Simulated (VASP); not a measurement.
# GeBP2 (P6_3/mmc) in VASP: notebook

Runs on GeBP2. Level: PBE. Tasks: single point, relaxation of cell and atoms.

Program: VASP 6.6.1. These are calculated values, not measurements. Logs are shortened: lines on timing, memory, paths and dates and some standing lists are left out, and cuts for length are marked.

### Step 1. The cell of the first run

The structure is hexagonal, space group P6_3/mmc (No. 194). The conventional cell has a = 3.193 Å, b = 3.193 Å, c = 12.231 Å, α = 90.00°, β = 90.00°, γ = 120.00°. Ge (site symmetry -6m2) has 6 P at 2.65 Å and 6 Ge at 3.19 Å and 6 B at 3.57 Å within 3.6 Å. Within 2.9 Å of B (site symmetry -3m) lie 6 P at 2.17 Å. Within 3.0 Å of P (site symmetry 3m) lie 3 B at 2.17 Å and 3 Ge at 2.65 Å and 3 P at 2.95 Å.

### Step 2. Single point, PBE

The input, INCAR:

```
SYSTEM = GeBP2
ALGO     = Normal         ! electronic algorithm
EDIFF    = 1E-7           ! SCF threshold, eV
ENCUT    = 520            ! plane-wave cutoff, eV
GGA      = PE             ! functional
ISIF     = 2              ! what is computed and relaxed
ISMEAR   = 0              ! smearing method
LASPH    = .TRUE.         ! aspherical terms in the spheres
LCHARG   = .FALSE.        ! write CHGCAR
LREAL    = .FALSE.        ! projectors in reciprocal space
LWAVE    = .FALSE.        ! write WAVECAR
NBANDS   = 37             ! bands
NELM     = 100            ! most SCF steps
PREC     = Accurate       ! precision mode
SIGMA    = 0.1            ! smearing width, eV
```

The input, KPOINTS:

```
k-points
0
G
  12 12 4
  0 0 0
```

The input, POSCAR:

```
GeBP2
1.0
    3.1929429314      0.0000000000      0.0000000000
   -1.5964714657      2.7651696914      0.0000000000
    0.0000000000      0.0000000000     12.2313945903
Ge B P
2 2 4
Direct
    0.3333333333      0.6666666667      0.7500000000
    0.6666666667      0.3333333333      0.2500000000
    0.0000000000      0.0000000000      0.5000000000
    0.0000000000      0.0000000000      0.0000000000
    0.3333333333      0.6666666667      0.4056821363
    0.6666666667      0.3333333333      0.9056821363
    0.6666666667      0.3333333333      0.5943178637
    0.3333333333      0.6666666667      0.0943178637
```

Potentials or basis: VASP PAW PBE potentials, release 64 (Ge_d, B, P).

On the command line:

```
$ cat potpaw_PBE.64/Ge_d/POTCAR potpaw_PBE.64/B/POTCAR potpaw_PBE.64/P/POTCAR > POTCAR
$ mpirun -np 1 vasp_std > vasp.out
```

OUTCAR:

```text
SYSTEM = GeBP2
   EDIFF = 1E-7
   ENCUT = 520
   GGA = PE
   ISIF = 2
   ISMEAR = 0
   LASPH = .TRUE.
   LREAL = .FALSE.
   NELM = 100
   PREC = Accurate

 ion  position               nearest neighbor table
   1  0.333  0.667  0.750-   6 2.65   7 2.65   6 2.65   7 2.65   6 2.65   7 2.65
   2  0.667  0.333  0.250-   5 2.65   8 2.65   5 2.65   8 2.65   5 2.65   8 2.65
   3  0.000  0.000  0.500-   5 2.17   7 2.17   5 2.17   7 2.17   7 2.17   5 2.17
   4  0.000  0.000  0.000-   6 2.17   8 2.17   8 2.17   6 2.17   6 2.17   8 2.17
   5  0.333  0.667  0.406-   3 2.17   3 2.17   3 2.17   2 2.65   2 2.65   2 2.65   7 2.95   7 2.95
                             7 2.95
   6  0.667  0.333  0.906-   4 2.17   4 2.17   4 2.17   1 2.65   1 2.65   1 2.65   8 2.95   8 2.95
                             8 2.95
   7  0.667  0.333  0.594-   3 2.17   3 2.17   3 2.17   1 2.65   1 2.65   1 2.65   5 2.95   5 2.95
                             5 2.95
   8  0.333  0.667  0.094-   4 2.17   4 2.17   4 2.17   2 2.65   2 2.65   2 2.65   6 2.95   6 2.95
                             6 2.95

  LATTYP: Found a hexagonal cell.
 ALAT       =     3.1929429314
 C/A-ratio  =     3.8307589121

  Lattice vectors:

 A1 = (   3.1929429314,   0.0000000000,   0.0000000000)
 A2 = (  -1.5964714657,   2.7651696914,   0.0000000000)
 A3 = (   0.0000000000,   0.0000000000,  12.2313945903)

Analysis of symmetry for initial positions (statically):
=====================================================================
 Subroutine PRICEL returns:
 Original cell was already a primitive cell.

 Routine SETGRP: Setting up the symmetry group for a
 hexagonal supercell.

 Subroutine GETGRP returns: Found 24 space group operations
 (whereof 12 operations were pure point group operations)
 out of a pool of 24 trial point group operations.

The static configuration has the point symmetry D_3d.
 The point group associated with its full space group is D_6h.

Analysis of symmetry for dynamics (positions and initial velocities):
=====================================================================
 Subroutine PRICEL returns:
 Original cell was already a primitive cell.

 Routine SETGRP: Setting up the symmetry group for a
 hexagonal supercell.

 Subroutine GETGRP returns: Found 24 space group operations
 (whereof 12 operations were pure point group operations)
 out of a pool of 24 trial point group operations.

The dynamic configuration has the point symmetry D_3d.
 The point group associated with its full space group is D_6h.

 Subroutine INISYM returns: Found 24 space group operations
[... 115 lines left out ...]
   ISIF   =      2    stress and relaxation
   ISYM   =      2    0-nonsym 1-usesym 2-fastsym
   POTIM  = 0.5000    time-step for ionic-motion
   TEBEG  =    0.0;   TEEND  =   0.0 temperature during run
   PSTRESS=    0.0 pullay stress
   NELECT =      54.0000    total number of electrons
   NUPDOWN=      -1.0000    fix difference up-down
   EMIN   =  10.00;   EMAX   =-10.00  energy-range for DOS
   EFERMI =   0.00;   METHOD = LEGACY
   ISMEAR =     0;   SIGMA  =   0.10  broadening in eV -4-tet -1-fermi 0-gaus
   EFERMI_NEDOS =   21; number of points for ismear=-14 and -15
   IALGO  =     38    algorithm
   IMIX   =      4    mixing-type and parameters
     AMIX     =   0.40;   BMIX     =  1.00
     AMIX_MAG =   1.60;   BMIX_MAG =  1.00
  volume/ion in A,a.u.               =      13.50        91.10
  Fermi-wavevector in a.u.,A,eV,Ry     =   1.299401  2.455511 22.972652  1.688442
  Thomas-Fermi vector in A             =   2.430667
   LORBIT       =      0    0 simple, 1 ext, 2 COOP (PROOUT), +10 PAW based schemes
   GGA     = PE    functional components
   LHFCALC =     F    Hartree Fock is set to
   AEXX    =    0.0000 exact exchange contribution
   IVDW    =     0    specifies the selected vdW correction
   LEPSILON=     F    determine dielectric tensor
   LRPA    =     F    only Hartree local field effects (RPA)
 non-spin polarized calculation
 Gauss-broadening in eV      SIGMA  =   0.10
  energy-cutoff  :      520.00
  volume of cell :      107.99
 maximum number of plane-waves:      2936
 NGX is ok and might be reduce to    24

 number of electron      54.0000032 magnetization

 Free energy of the ion-electron system (eV)
  ---------------------------------------------------
  ext. energy  EPLUGINS =         0.00000000
  ---------------------------------------------------
  free energy    TOTEN  =       -40.39385591 eV

  energy without entropy =      -40.38252177  energy(sigma->0) =      -40.38818884

 E-fermi :   8.5217     XC(G=0): -11.5196

 val. band max:        8.5192907345   @ k =   0.4167   0.0833   0.2500
 cond. band min:       8.5523913820   @ k =   0.2500   0.1667   0.2500
 fundamental gap:      0.0331006474
 Fermi energy:         8.5217154971

 k-point     1 :       0.0000    0.0000    0.0000
  band No.  band energies     occupation
      1     -16.2108      2.00000
      2     -16.2108      2.00000
      3     -16.2108      2.00000
      4     -16.2108      2.00000
      5     -16.1888      2.00000
      6     -16.1886      2.00000
[... 949 lines left out ...]
     36      13.5498      0.00000
     37      13.8965      0.00000

 [... further k-points ...]

------------------------ aborting loop because EDIFF is reached ----------------------------------------

  FORCE on cell =-STRESS in cart. coord.  units (eV):
  Direction    XX          YY          ZZ          XY          YZ          ZX
  --------------------------------------------------------------------------------------
  -------------------------------------------------------------------------------------
  Total       -0.0685062     -0.0685062     -0.0495019      0.0000000     -0.0000000     -0.0000000
  in kB       -1.0163688     -1.0163688     -0.7344178      0.0000000     -0.0000000     -0.0000000
  external PRESSURE =      -0.9223851 kB  Pullay stress =       0.0000000 kB

 VOLUME and BASIS-vectors are now :
 -----------------------------------------------------------------------------
  energy-cutoff  :      520.00
  volume of cell :      107.99
      direct lattice vectors                 reciprocal lattice vectors
     3.192942931  0.000000000  0.000000000     0.313190690  0.180820729  0.000000000
    -1.596471466  2.765169691  0.000000000     0.000000000  0.361641458  0.000000000
     0.000000000  0.000000000 12.231394590     0.000000000  0.000000000  0.081756826

 POSITION                                       TOTAL-FORCE (eV/Angst)
 -----------------------------------------------------------------------------------
     -0.00000      1.84345      9.17355         0.000000     -0.000000     -0.000000
      1.59647      0.92172      3.05785        -0.000000      0.000000     -0.000000
      0.00000      0.00000      6.11570        -0.000000      0.000000     -0.000000
      0.00000      0.00000      0.00000        -0.000000      0.000000     -0.000000
     -0.00000      1.84345      4.96206        -0.000000     -0.000000      0.014295
      1.59647      0.92172     11.07776         0.000000     -0.000000      0.014295
      1.59647      0.92172      7.26934         0.000000     -0.000000     -0.014295
     -0.00000      1.84345      1.15364        -0.000000      0.000000     -0.014295
 -----------------------------------------------------------------------------------
    total drift:                               -0.000000      0.000000      0.000000

  FREE ENERGIE OF THE ION-ELECTRON SYSTEM (eV)
  ---------------------------------------------------
  free  energy   TOTEN  =       -40.3938559135 eV

  energy  without entropy=      -40.3825217694  energy(sigma->0) =      -40.38818884
```

stdout:

```text
POSCAR found type information on POSCAR GeB P
 POSCAR found :  3 types and       8 ions
 scaLAPACK will be used
 LDA part: xc-table for (Slater+PW92), standard interpolation
 POSCAR, INCAR and KPOINTS ok, starting setup
 FFT: planning ... GRIDC
 FFT: planning ... GRID_SOFT
 FFT: planning ... GRID
 WAVECAR not read
 entering main loop
```

Run time: 6.1 min. Hardware: 1 thread of Intel Xeon Platinum 8375C at 2.90GHz (Ice Lake), shared host; peak memory 0.34 GiB.

What came out:

```yaml
Free_energy: -40.3939 eV
Pressure: -0.1 GPa
Largest_force: 0.014 eV/Å
Band_gap_on_the_k_mesh: zero (bands 27 and 28 overlap by 3.66 eV)
```

Forces in eV/Å, atoms in the order of the input:
```
Ge   0.000  0.000  0.000
Ge   0.000  0.000  0.000
B    0.000  0.000  0.000
B    0.000  0.000  0.000
P    0.000  0.000  0.014
P    0.000  0.000  0.014
P    0.000  0.000 -0.014
P    0.000  0.000 -0.014
```

Levels at points of the mesh, in eV from the Fermi level:
```tsv
k point	band 25	band 26	band 27	band 28	band 29	band 30
(0.00, 0.00, 0.00)	0.59	0.89	0.89	3.03	3.03	3.15
(0.50, 0.00, 0.00)	-2.74	-1.35	-0.69	-0.29	0.60	1.38
(0.00, 0.00, 0.50)	0.73	0.73	1.74	1.74	3.55	3.55
(0.50, 0.00, 0.50)	-1.45	-1.45	-0.22	-0.22	0.13	0.13
```

### Step 3. Relaxation of cell and atoms, PBE

This run uses another cell than the first one, of 13.75 Å³/atom.

The input, INCAR:

```
SYSTEM = GeBP2
PREC = Accurate
ENCUT = 600
EDIFF = 1E-6
ISMEAR = 0
SIGMA = 0.1
LREAL = .FALSE.
LASPH = .TRUE.
NELM = 60
ALGO = Normal
ISIF = 3
LWAVE = .FALSE.
LCHARG = .FALSE.
GGA = PE
IBRION = 2
NSW = 100
EDIFFG = -0.01
```

The input, KPOINTS:

```
regular mesh
0
G
  12 12 4
  0 0 0
```

The input, POSCAR:

```
GeBP2
1.0
    3.0505973723      0.0000000000      0.0000000000
   -1.5252986862      2.6418948211      0.0000000000
    0.0000000000      0.0000000000     13.6530232048
Ge B P
2 2 4
Direct
    0.3333333333      0.6666666667      0.7500000000
    0.6666666667      0.3333333333      0.2500000000
    0.0000000000      0.0000000000      0.5000000000
    0.0000000000      0.0000000000      0.0000000000
    0.3333333333      0.6666666667      0.4140000000
    0.6666666667      0.3333333333      0.9140000000
    0.6666666667      0.3333333333      0.5860000000
    0.3333333333      0.6666666667      0.0860000000
```

Potentials or basis: VASP PAW PBE potentials, release 64 (Ge_d, B, P).

On the command line:

```
$ cat potpaw_PBE.64/Ge_d/POTCAR potpaw_PBE.64/B/POTCAR potpaw_PBE.64/P/POTCAR > POTCAR
$ mpirun -np 1 vasp_std > vasp.out
```

OUTCAR:

```text
SYSTEM = GeBP2
   PREC = Accurate
   ENCUT = 600
   EDIFF = 1E-6
   ISMEAR = 0
   LREAL = .FALSE.
   LASPH = .TRUE.
   NELM = 60
   ISIF = 3
   GGA = PE
   IBRION = 2
   NSW = 100
   EDIFFG = -0.01

 ion  position               nearest neighbor table
   1  0.333  0.667  0.750-   6 2.85   7 2.85   6 2.85   7 2.85   6 2.85   7 2.85
   2  0.667  0.333  0.250-   5 2.85   8 2.85   5 2.85   8 2.85   5 2.85   8 2.85
   3  0.000  0.000  0.500-   5 2.12   7 2.12   5 2.12   7 2.12   7 2.12   5 2.12
   4  0.000  0.000  0.000-   6 2.12   8 2.12   8 2.12   6 2.12   6 2.12   8 2.12
   5  0.333  0.667  0.414-   3 2.12   3 2.12   3 2.12   2 2.85   2 2.85   2 2.85   7 2.94   7 2.94
                             7 2.94
   6  0.667  0.333  0.914-   4 2.12   4 2.12   4 2.12   1 2.85   1 2.85   1 2.85   8 2.94   8 2.94
                             8 2.94
   7  0.667  0.333  0.586-   3 2.12   3 2.12   3 2.12   1 2.85   1 2.85   1 2.85   5 2.94   5 2.94
                             5 2.94
   8  0.333  0.667  0.086-   4 2.12   4 2.12   4 2.12   2 2.85   2 2.85   2 2.85   6 2.94   6 2.94
                             6 2.94

  LATTYP: Found a hexagonal cell.
 ALAT       =     3.0505973723
 C/A-ratio  =     4.4755244756

  Lattice vectors:

 A1 = (   3.0505973723,   0.0000000000,   0.0000000000)
 A2 = (  -1.5252986862,   2.6418948211,   0.0000000000)
 A3 = (   0.0000000000,   0.0000000000,  13.6530232048)

Analysis of symmetry for initial positions (statically):
=====================================================================
 Subroutine PRICEL returns:
 Original cell was already a primitive cell.

 Routine SETGRP: Setting up the symmetry group for a
 hexagonal supercell.

 Subroutine GETGRP returns: Found 24 space group operations
 (whereof 12 operations were pure point group operations)
 out of a pool of 24 trial point group operations.

The static configuration has the point symmetry D_3d.
 The point group associated with its full space group is D_6h.

Analysis of symmetry for dynamics (positions and initial velocities):
=====================================================================
 Subroutine PRICEL returns:
[... 168 lines left out ...]
  ---------------------------------------------------
  free energy    TOTEN  =       -40.23930925 eV

  energy without entropy =      -40.22425655  energy(sigma->0) =      -40.23178290

------------------------ aborting loop because EDIFF is reached ----------------------------------------

  FORCE on cell =-STRESS in cart. coord.  units (eV):
  Direction    XX          YY          ZZ          XY          YZ          ZX
  --------------------------------------------------------------------------------------
  -------------------------------------------------------------------------------------
  Total        2.0218658      2.0218658     -1.0778972     -0.0000000      0.0000000      0.0000000
  in kB       29.4397200     29.4397200    -15.6949041     -0.0000000      0.0000000      0.0000000
  external PRESSURE =      14.3948453 kB  Pullay stress =       0.0000000 kB
[... 107 lines left out ...]
  FREE ENERGIE OF THE ION-ELECTRON SYSTEM (eV)
  ---------------------------------------------------
  free  energy   TOTEN  =       -40.2771946918 eV

  energy  without entropy=      -40.2643359917  energy(sigma->0) =      -40.27076534

[... ionic steps 4 to 26 ...]

--------------------------------------- Ionic step       27  -------------------------------------------

 number of electron      54.0000036 magnetization

------------------------ aborting loop because EDIFF is reached ----------------------------------------
[... 79 lines left out ...]
--------------------------------------- Ionic step       29  -------------------------------------------

 number of electron      54.0000033 magnetization

 Free energy of the ion-electron system (eV)
  ---------------------------------------------------
  ext. energy  EPLUGINS =         0.00000000
  ---------------------------------------------------
  free energy    TOTEN  =       -40.39639309 eV

  energy without entropy =      -40.38479238  energy(sigma->0) =      -40.39059274

 E-fermi :   8.5204     XC(G=0): -11.5184

 val. band max:        8.5145988417   @ k =   0.4167   0.0833   0.2500
 cond. band min:       8.5495868623   @ k =   0.2500   0.1667   0.2500
 fundamental gap:      0.0349880207
 Fermi energy:         8.5203868846

 k-point     1 :       0.0000    0.0000    0.0000
  band No.  band energies     occupation
      1     -16.2121      2.00000
      2     -16.2121      2.00000
      3     -16.2121      2.00000
      4     -16.2121      2.00000
      5     -16.1904      2.00000
      6     -16.1902      2.00000
[... 829 lines left out ...]
     31      10.4275      0.00000
     32      11.2204      0.00000

 [... further k-points ...]

------------------------ aborting loop because EDIFF is reached ----------------------------------------

  FORCE on cell =-STRESS in cart. coord.  units (eV):
  Direction    XX          YY          ZZ          XY          YZ          ZX
  --------------------------------------------------------------------------------------
  -------------------------------------------------------------------------------------
  Total       -0.0432942     -0.0432942     -0.0099080      0.0000000      0.0000000      0.0000000
  in kB       -0.6421962     -0.6421962     -0.1469683      0.0000000      0.0000000      0.0000000
  external PRESSURE =      -0.4771202 kB  Pullay stress =       0.0000000 kB
[... 23 lines left out ...]
  FREE ENERGIE OF THE ION-ELECTRON SYSTEM (eV)
  ---------------------------------------------------
  free  energy   TOTEN  =       -40.3963930949 eV

  energy  without entropy=      -40.3847923779  energy(sigma->0) =      -40.39059274

 reached required accuracy - stopping structural energy minimisation
```

CONTCAR:

```text
GeBP2
   1.00000000000000
     3.1924133609232506   -0.0000000000027472    0.0000000000000000
    -1.5962066805163280    2.7647110699076851    0.0000000000000000
     0.0000000000000000    0.0000000000000000   12.2378117638026769
  Ge              B               P
     2     2     4
Direct
     0.3333333332999970    0.6666666667000030    0.7500000000000000
     0.6666666667000030    0.3333333332999970    0.2500000000000000
     0.0000000000000000    0.0000000000000000    0.5000000000000000
     0.0000000000000000    0.0000000000000000    0.0000000000000000
     0.3333333332999970    0.6666666667000030    0.4058226329630361
     0.6666666667000030    0.3333333332999970    0.9058226329630363
     0.6666666667000030    0.3333333332999970    0.5941773670369637
     0.3333333332999970    0.6666666667000030    0.0941773670369639

  0.00000000E+00  0.00000000E+00  0.00000000E+00
  0.00000000E+00  0.00000000E+00  0.00000000E+00
  0.00000000E+00  0.00000000E+00  0.00000000E+00
  0.00000000E+00  0.00000000E+00  0.00000000E+00
  0.00000000E+00  0.00000000E+00  0.00000000E+00
  0.00000000E+00  0.00000000E+00  0.00000000E+00
  0.00000000E+00  0.00000000E+00  0.00000000E+00
  0.00000000E+00  0.00000000E+00  0.00000000E+00
```

Run time: 45 min. Hardware: 1 thread of Intel Xeon Platinum 8375C at 2.90GHz (Ice Lake), shared host; peak memory 0.39 GiB.

Results:

| Quantity | Value |
| --- | --- |
| Free energy | -40.3964 eV |
| Relaxed volume | 13.50 Å³/atom |
| Relaxed cell | a = 3.192 Å, b = 3.192 Å, c = 12.238 Å, α = 90.00°, β = 90.00°, γ = 120.00° |
| Space group after relaxing (to 0.1 Å) | P6_3/mmc (No. 194) |
| Energy gained by relaxing | 19.6 meV/atom |
| Ionic steps | 29 |
| Pressure after relaxing | 0.0 GPa |
| Band gap on the k mesh | zero (bands 27 and 28 overlap by 3.65 eV) |

Forces in eV/Å, atoms in the order of the input:
```
Ge   0.000  0.000  0.000
Ge   0.000  0.000  0.000
B    0.000  0.000  0.000
B    0.000  0.000  0.000
P    0.000  0.000 -0.003
P    0.000  0.000 -0.003
P    0.000  0.000  0.003
P    0.000  0.000  0.003
```

Step by step:
```csv
step,energy change (eV),largest force (eV/Å),pressure (GPa),volume (Å³)
1,0.0000,0.1276,1.44,110.03
2,-0.0363,0.0772,-0.21,112.00
3,-0.0379,0.1318,-0.67,112.53
4,-0.0482,0.1848,-0.33,111.90
5,-0.0725,0.3288,0.87,110.01
6,-0.0729,0.6240,3.95,106.09
7,-0.0828,0.5069,2.60,107.76
8,-0.0851,0.5018,2.63,107.71
9,-0.0919,0.4887,2.54,107.56
10,-0.1047,0.4604,2.49,107.24
11,-0.1215,0.4089,2.52,106.59
12,-0.0901,0.2068,3.22,105.16
13,-0.1248,0.4030,2.57,106.26
14,-0.1224,0.3444,2.71,105.81
15,-0.1255,0.3848,2.62,106.08
16,-0.1377,0.3139,1.92,106.62
17,-0.1551,0.1039,-0.04,108.22
18,-0.1553,0.0814,-0.21,108.40
19,-0.1553,0.0755,-0.30,108.45
20,-0.1557,0.0628,-0.17,108.37
21,-0.1561,0.0483,-0.10,108.28
22,-0.1565,0.0192,0.00,108.09
23,-0.1565,0.0118,0.08,108.05
24,-0.1565,0.0142,-0.03,108.06
25,-0.1566,0.0155,0.03,108.03
26,-0.1569,0.0179,0.14,107.94
27,-0.1568,0.0204,0.13,107.76
28,-0.1570,0.0194,0.14,107.89
29,-0.1571,0.0026,-0.05,108.01
```

Final structure:
```xyz
8
Lattice="3.1924 0.0000 0.0000 -1.5962 2.7647 0.0000 0.0000 0.0000 12.2378" Properties=species:S:1:pos:R:3 pbc="T T T"
Ge    0.0000    1.8431    9.1784
Ge    1.5962    0.9216    3.0595
B     0.0000    0.0000    6.1189
B     0.0000    0.0000    0.0000
P     0.0000    1.8431    4.9664
P     1.5962    0.9216   11.0853
P     1.5962    0.9216    7.2714
P     0.0000    1.8431    1.1525
```

The gap in the log of VASP goes by the Fermi energy; the results here count the filled bands.